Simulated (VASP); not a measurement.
# NaFe2P2 (P-3m1) in VASP: a series of runs

Aim: see how the results for NaFe2P2 move with the level of theory and the settings. Levels: r2SCAN, r2SCAN+U. Tasks: single point.

Everything below comes from runs of VASP 6.6.1. Logs are shortened: lines on timing, memory, paths and dates and some standing lists are left out, and cuts for length are marked.

**1. The cell of the first run**

The structure is trigonal, space group P-3m1 (No. 164). The conventional cell has a = 3.616 Å, b = 3.616 Å, c = 6.911 Å, α = 90.00°, β = 90.00°, γ = 120.00°. Within 2.9 Å of Fe (site symmetry 3m) lie 4 P at 2.16 to 2.18 Å and 3 Fe at 2.64 Å. P (site symmetry 3m) has 4 Fe at 2.16 to 2.18 Å and 3 Na at 2.95 Å within 3.0 Å. Na (site symmetry -3m) has 6 P at 2.95 Å and 6 Fe at 3.37 Å and 6 Na at 3.62 Å within 3.9 Å.

**2. Single point, r2SCAN**

File POSCAR:

```
NaFe2P2
1.0
    1.8082116772      3.1319144957      0.0000000000
   -1.8082116772      3.1319144957      0.0000000000
    0.0000000000      0.0000000000      6.9106697408
Fe P Na
2 2 1
Direct
    0.3333333333      0.3333333333      0.6169853127
    0.6666666667      0.6666666667      0.3830146873
    0.3333333333      0.3333333333      0.3011275665
    0.6666666667      0.6666666667      0.6988724335
    0.0000000000      0.0000000000      0.0000000000
```

File INCAR.step1:

```
PREC = Accurate ; ENCUT = 520
ISMEAR = -1 ; SIGMA = 0.1472
LREAL = False ; LASPH = True
NELM = 60 ; NBANDS = 24
GGA = PE ; ALGO = Normal
EDIFF = 1E-4 ; LWAVE = True
LCHARG = False
```

File INCAR.step2:

```
PREC = Accurate ; ENCUT = 520
EDIFF = 1E-6 ; ISMEAR = -1
SIGMA = 0.1472 ; LREAL = False
LASPH = True ; NELM = 60
ALGO = Normal ; ISIF = 2
LWAVE = False ; LCHARG = False
METAGGA = R2SCAN ; LMIXTAU = True
NBANDS = 24 ; ISTART = 1
```

File KPOINTS:

```
regular mesh
0
Gamma
  5 5 3
```

Potentials or basis: VASP PAW PBE potentials, release 64 (Fe, P, Na_pv).

The run is started by

```
$ cat potpaw_PBE.64/Fe/POTCAR potpaw_PBE.64/P/POTCAR potpaw_PBE.64/Na_pv/POTCAR > POTCAR
$ cp INCAR.step1 INCAR
$ mpirun -np 1 vasp_std > vasp.out
$ cp INCAR.step2 INCAR
$ mpirun -np 1 vasp_std > vasp.out
```

OUTCAR:

```text
PREC = Accurate
   ENCUT = 520
   EDIFF = 1E-6
   ISMEAR = -1
   LREAL = False
   LASPH = True
   NELM = 60
   ISIF = 2
   METAGGA = R2SCAN
   ISTART = 1

 ion  position               nearest neighbor table
   1  0.333  0.333  0.617-   4 2.16   4 2.16   4 2.16   3 2.18   2 2.64   2 2.64   2 2.64
   2  0.667  0.667  0.383-   3 2.16   3 2.16   3 2.16   4 2.18   1 2.64   1 2.64   1 2.64
   3  0.333  0.333  0.301-   2 2.16   2 2.16   2 2.16   1 2.18
   4  0.667  0.667  0.699-   1 2.16   1 2.16   1 2.16   2 2.18
   5  0.000  0.000  0.000-

  LATTYP: Found a hexagonal cell.
 ALAT       =     3.6164233544
 C/A-ratio  =     1.9109128173

  Lattice vectors:

 A1 = (   1.8082116772,  -3.1319144957,   0.0000000000)
 A2 = (   1.8082116772,   3.1319144957,   0.0000000000)
 A3 = (   0.0000000000,   0.0000000000,   6.9106697408)

Analysis of symmetry for initial positions (statically):
=====================================================================
 Subroutine PRICEL returns:
 Original cell was already a primitive cell.

 Routine SETGRP: Setting up the symmetry group for a
 hexagonal supercell.

 Subroutine GETGRP returns: Found 12 space group operations
 (whereof 12 operations were pure point group operations)
 out of a pool of 24 trial point group operations.

The static configuration has the point symmetry D_3d.

Analysis of symmetry for dynamics (positions and initial velocities):
=====================================================================
 Subroutine PRICEL returns:
 Original cell was already a primitive cell.

 Routine SETGRP: Setting up the symmetry group for a
 hexagonal supercell.

 Subroutine GETGRP returns: Found 12 space group operations
 (whereof 12 operations were pure point group operations)
 out of a pool of 24 trial point group operations.

The dynamic configuration has the point symmetry D_3d.

 Subroutine INISYM returns: Found 12 space group operations
 (whereof 12 operations are pure point group operations),
 and found     1 'primitive' translations

----------------------------------------------------------------------------------------

                                     Primitive cell

  volume of cell :      78.2725

  direct lattice vectors                    reciprocal lattice vectors
     1.808211677  3.131914496  0.000000000     0.276516299  0.159646759  0.000000000
    -1.808211677  3.131914496  0.000000000    -0.276516299  0.159646759  0.000000000
     0.000000000  0.000000000  6.910669741     0.000000000  0.000000000  0.144703775

  length of vectors
     3.616423354  3.616423354  6.910669741     0.319293519  0.319293519  0.144703775

  position of ions in fractional coordinates (direct lattice)
     0.333333333  0.333333333  0.616985313
     0.666666667  0.666666667  0.383014687
     0.333333333  0.333333333  0.301127566
     0.666666667  0.666666667  0.698872434
     0.000000000  0.000000000  0.000000000

  ion indices of the primitive-cell ions
   primitive index   ion index
                 1           1
                 2           2
                 3           3
                 4           4
                 5           5

----------------------------------------------------------------------------------------

 KPOINTS: regular mesh

Automatic generation of k-mesh.
 Grid dimensions read from file:
 generate k-points for:    5    5    3

 Generating k-lattice:

  Cartesian coordinates                     Fractional coordinates (reciprocal lattice)
     0.055303260  0.031929352  0.000000000     0.200000000  0.000000000  0.000000000
    -0.055303260  0.031929352  0.000000000     0.000000000  0.200000000  0.000000000
     0.000000000  0.000000000  0.048234592     0.000000000  0.000000000  0.333333333

  Length of vectors
     0.063858704  0.063858704  0.048234592

  Shift w.r.t. Gamma in fractional coordinates (k-lattice)
     0.000000000  0.000000000  0.000000000

 Subroutine IBZKPT returns following result:
 ===========================================

 Found     12 irreducible k-points:

 Following reciprocal coordinates:
            Coordinates               Weight
  0.000000  0.000000  0.000000      1.000000
  0.200000  0.000000  0.000000      6.000000
  0.400000  0.000000  0.000000      6.000000
  0.400000  0.200000  0.000000      6.000000
 -0.400000  0.200000  0.000000      6.000000
  0.000000  0.000000  0.333333      2.000000
  0.200000  0.000000  0.333333      6.000000
  0.200000  0.200000  0.333333      6.000000
  0.400000  0.000000  0.333333      6.000000
  0.400000  0.400000  0.333333      6.000000
  0.400000  0.200000  0.333333     12.000000
 -0.400000  0.200000  0.333333     12.000000
   k-points           NKPTS =     12   k-points in BZ     NKDIM =     12   number of bands    NBANDS=     24
   number of dos      NEDOS =    301   number of ions     NIONS =      5
   total plane-waves  NPLWV =  42336
   dimension x,y,z NGX =    28 NGY =   28 NGZ =   54
   dimension x,y,z NGXF=    56 NGYF=   56 NGZF=  108
   ions per type =               2   2   1
   NGX,Y,Z   is equivalent  to a cutoff of  12.87, 12.87, 12.99 a.u.
   NGXF,Y,Z  is equivalent  to a cutoff of  25.74, 25.74, 25.98 a.u.
 SYSTEM =  unknown system
   PREC   = accura    normal or accurate (medium, high low for compatibility)
   ISTART =      1    job   : 0-new  1-cont  2-samecut
   ICHARG =      0    charge: 1-file 2-atom 10-const
   ISPIN  =      1    spin polarized calculation?
   LNONCOLLINEAR =      F non collinear calculations
   LSORBIT =      F    spin-orbit coupling
   LASPH  =      T    aspherical Exc in radial PAW
   ENCUT  =  520.0 eV  38.22 Ry    6.18 a.u.   6.72  6.72 12.85*2*pi/ulx,y,z
   NELM   =     60;   NELMIN=  2; NELMDL=  0     # of ELM steps
   EDIFF  = 0.1E-05   stopping-criterion for ELM
   LREAL  =      F    real-space projection
   EDIFFG = 0.1E-04   stopping-criterion for IOM
   NSW    =      0    number of steps for IOM
   IBRION =     -1    ionic relax: 0-MD 1-quasi-New 2-CG
   NFREE  =      0    steps in history (QN), initial steepest desc. (CG)
   ISIF   =      2    stress and relaxation
   ISYM   =      2    0-nonsym 1-usesym 2-fastsym
   POTIM  = 0.5000    time-step for ionic-motion
   TEBEG  =    0.0;   TEEND  =   0.0 temperature during run
   PSTRESS=    0.0 pullay stress
   NELECT =      33.0000    total number of electrons
   NUPDOWN=      -1.0000    fix difference up-down
   EMIN   =  10.00;   EMAX   =-10.00  energy-range for DOS
   EFERMI =   0.00;   METHOD = LEGACY
   ISMEAR =    -1;   SIGMA  =   0.15  broadening in eV -4-tet -1-fermi 0-gaus
   EFERMI_NEDOS =   21; number of points for ismear=-14 and -15
   IALGO  =     38    algorithm
   IMIX   =      4    mixing-type and parameters
     AMIX     =   0.40;   BMIX     =  1.00
     AMIX_MAG =   1.60;   BMIX_MAG =  1.00
  volume/ion in A,a.u.               =      15.65       105.64
  Fermi-wavevector in a.u.,A,eV,Ry     =   1.227561  2.319754 20.502697  1.506906
  Thomas-Fermi vector in A             =   2.362520
   LORBIT       =      0    0 simple, 1 ext, 2 COOP (PROOUT), +10 PAW based schemes
   METAGGA = R2SCAN    functional components
   LHFCALC =     F    Hartree Fock is set to
   AEXX    =    0.0000 exact exchange contribution
   IVDW    =     0    specifies the selected vdW correction
   LEPSILON=     F    determine dielectric tensor
   LRPA    =     F    only Hartree local field effects (RPA)
 non-spin polarized calculation
  energy-cutoff  :      520.00
  volume of cell :       78.27
 maximum number of plane-waves:      2125
   NGX = 13   NGY = 13   NGZ = 25

 number of electron      33.0000004 magnetization

 Free energy of the ion-electron system (eV)
  ---------------------------------------------------
  ext. energy  EPLUGINS =         0.00000000
  ---------------------------------------------------
  free energy    TOTEN  =       -51.70380259 eV

  energy without entropy =      -51.43773708  energy(sigma->0) =      -51.57076983

 E-fermi :   4.8945     XC(G=0): -11.0671

 val. band max:        4.7410029623   @ k =   0.4000   0.4000   0.3333
 cond. band min:       4.9021517300   @ k =   0.4000   0.2000   0.0000
 fundamental gap:      0.1611487677
 Fermi energy:         4.8945358228

 k-point     1 :       0.0000    0.0000    0.0000
  band No.  band energies     occupation
      1     -20.0061      2.00000
      2     -20.0059      2.00000
      3     -19.9902      2.00000
      4      -8.0665      2.00000
      5      -6.5270      2.00000
      6      -0.3264      2.00000
[... 16 lines left out ...]
     23      11.4455      0.00000
     24      11.6437      0.00000

 k-point     2 :       0.2000    0.0000    0.0000
  band No.  band energies     occupation
      1     -20.0200      2.00000
      2     -20.0092      2.00000
      3     -19.9869      2.00000
      4      -7.6099      2.00000
      5      -6.2368      2.00000
      6      -0.0551      2.00000
[... 16 lines left out ...]
     23      11.4599      0.00000
     24      11.9632      0.00000

 k-point     3 :       0.4000    0.0000    0.0000
  band No.  band energies     occupation
      1     -20.0425      2.00000
      2     -20.0144      2.00000
      3     -19.9817      2.00000
      4      -6.5846      2.00000
      5      -5.7903      2.00000
      6      -0.5459      2.00000
[... 16 lines left out ...]
     23      10.9682      0.00000
     24      11.7508      0.00000
[... 190 lines left out ...]
 k-point    11 :       0.4000    0.2000    0.3333
  band No.  band energies     occupation
      1     -20.0346      2.00000
      2     -20.0170      2.00000
      3     -19.9827      2.00000
      4      -6.8017      2.00000
      5      -5.9153      2.00000
      6      -0.2957      2.00000
[... 16 lines left out ...]
     23      11.8332      0.00000
     24      12.8092      0.00000

 k-point    12 :      -0.4000    0.2000    0.3333
  band No.  band energies     occupation
      1     -20.0414      2.00000
      2     -20.0241      2.00000
      3     -19.9801      2.00000
      4      -6.0995      2.00000
      5      -5.7610      2.00000
      6      -0.4030      2.00000
[... 16 lines left out ...]
     23      10.8790      0.00000
     24      11.7916      0.00000

------------------------ aborting loop because EDIFF is reached ----------------------------------------

  FORCE on cell =-STRESS in cart. coord.  units (eV):
  Direction    XX          YY          ZZ          XY          YZ          ZX
  --------------------------------------------------------------------------------------
  -------------------------------------------------------------------------------------
  Total        0.0371204      0.0371204      0.0382925      0.0000000     -0.0000000      0.0000000
  in kB        0.7598246      0.7598246      0.7838179      0.0000000     -0.0000000      0.0000000
  external PRESSURE =       0.7678224 kB  Pullay stress =       0.0000000 kB

 VOLUME and BASIS-vectors are now :
 -----------------------------------------------------------------------------
  energy-cutoff  :      520.00
  volume of cell :       78.27
      direct lattice vectors                 reciprocal lattice vectors
     1.808211677  3.131914496  0.000000000     0.276516299  0.159646759  0.000000000
    -1.808211677  3.131914496  0.000000000    -0.276516299  0.159646759  0.000000000
     0.000000000  0.000000000  6.910669741     0.000000000  0.000000000  0.144703775

 POSITION                                       TOTAL-FORCE (eV/Angst)
 -----------------------------------------------------------------------------------
      0.00000      2.08794      4.26378         0.000000     -0.000000      0.032150
      0.00000      4.17589      2.64689         0.000000      0.000000     -0.032150
      0.00000      2.08794      2.08099        -0.000000      0.000000     -0.025806
      0.00000      4.17589      4.82968        -0.000000     -0.000000      0.025806
      0.00000      0.00000      0.00000        -0.000000     -0.000000      0.000000
 -----------------------------------------------------------------------------------
    total drift:                                0.000000     -0.000000      0.000000

  FREE ENERGIE OF THE ION-ELECTRON SYSTEM (eV)
  ---------------------------------------------------
  free  energy   TOTEN  =       -51.7038025858 eV

  energy  without entropy=      -51.4377370820  energy(sigma->0) =      -51.57076983
```

It took 3 min on 1 thread of Oxide Virtual Turin-like, shared host; peak memory 0.18 GiB.

Results:

```
Free energy            : -51.7038 eV
Pressure               : 0.1 GPa
Largest force          : 0.032 eV/Å
Band gap on the k mesh : zero (an odd number of electrons rules out a gap without spin polarisation)
```

Forces in eV/Å, atoms in the order of the input:
```
Fe   0.000  0.000  0.032
Fe   0.000  0.000 -0.032
P    0.000  0.000 -0.026
P    0.000  0.000  0.026
Na   0.000  0.000  0.000
```

Caveat: the k points lie up to 0.40 Å⁻¹ apart, too coarse for converged energies and pressures of a metal; the PAW data sets were made with another functional, which shifts forces and pressure a little; the run has no spin polarisation. Spin polarisation is off, so any magnetic state and its effect on volume and gap are missing.

(Continued in part 2 of 2.)

The gap in the log of VASP goes by the Fermi energy; the results here count the filled bands.